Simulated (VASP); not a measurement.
Runs of VASP 6.6.1 on Si. The structure is that of space group Fd-3m (No. 227), or close to it. The cells are those of the table. 

```tsv
cell	gap on the mesh (eV)	pressure (GPa)
a = 3.611, b = 3.611, c = 3.533 Å, angles 60.7, 60.7, 58.6°, 2 atoms	none	32.4
a = 3.764, b = 3.764, c = 3.687 Å, angles 60.7, 60.7, 58.6°, 2 atoms	0.20	11.2
a = 3.533 Å, angles 60.0°, 2 atoms	0.04	42.1
a = 3.687 Å, angles 60.0°, 2 atoms	0.34	(a)
a = 3.994 Å, angles 60.0°, 2 atoms	(c)	(b)
```

Alike in all rows: task single point; level PBE; potentials or basis VASP PAW PBE potentials, release 64 (Si); no spin polarisation; k mesh 10 × 10 × 10; cutoff (eV) 500; smearing gaussian 0.05 eV.

**Question.** Estimate the missing entries.

**Answer.** (a) 17.2; (b) -7.0; (c) 0.77.

Caveats: the cell stands under pressure (at least some runs); semilocal functionals underestimate gaps, and a narrow one can read as zero (at least some runs); the cell stands under tension (at least some runs).

A k mesh can miss the band edges.

A gap of «none» marks levels without a gap at the run's occupations.

Timing: 5 timed runs behind this (PBE single point; inputs of 2 atoms) took 7.8 to 21 s of wall time each (median 12 s), on one MPI rank of Intel Xeon Platinum 8488C (Sapphire Rapids). Launch command: `mpirun -np 1 vasp_std > vasp.out`. The hosts were shared with other jobs.
